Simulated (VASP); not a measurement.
Wanted: the native input for a VASP 6.6.1 run.

```
Task                   : single point
Functional             : PBEsol
Potentials or basis    : VASP PAW PBE potentials, release 64 (Cr_pv)
Cutoff                 : 500 eV
k mesh                 : 10 × 10 × 10
Occupations            : gaussian, width 0.1 eV
Spin                   : no spin polarisation
Dipole correction      : no
Further INCAR settings : ALGO = Normal; EDIFF = 1e-06; NBANDS = 12
```

The structure of Cr lies in POSCAR:

```
Cr
1.0
    0.0000000000      1.7890535127      1.7890535127
    1.7890535127      0.0000000000      1.7890535127
    1.7890535127      1.7890535127      0.0000000000
Cr
1
Direct
    0.0000000000      0.0000000000      0.0000000000
```

The input as run:

INCAR

```
SYSTEM = Cr
ALGO = Normal ; EDIFF = 1E-6
ENCUT = 500 ; GGA = PS
GGA_COMPAT = .FALSE. ; ISIF = 2
ISMEAR = 0 ; LASPH = .TRUE.
LCHARG = .TRUE. ; LELF = .TRUE.
LREAL = .FALSE. ; LVHAR = .TRUE.
LWAVE = .FALSE. ; NBANDS = 12
NELM = 120 ; PREC = Accurate
SIGMA = 0.1
```

KPOINTS

```
k-points
0
G
  10 10 10
  0 0 0
```

Potentials or basis: VASP PAW PBE potentials, release 64 (Cr_pv).

Command:

```sh
$ cat potpaw_PBE.64/Cr_pv/POTCAR > POTCAR
$ mpirun -np 1 vasp_std > vasp.out
```

Results of the run:

* Pressure: -0.6 GPa
* Band gap on the k mesh: zero (band 6 reaches 13.30 eV, above the bottom of band 7 at 10.23 eV)

Caveat: the PAW data sets were made with another functional, which shifts forces and pressure a little; the run has no spin polarisation.

Run time: 17 s on 1 thread of Intel Xeon 8259CL, on a shared host, peak memory 0.12 GiB.
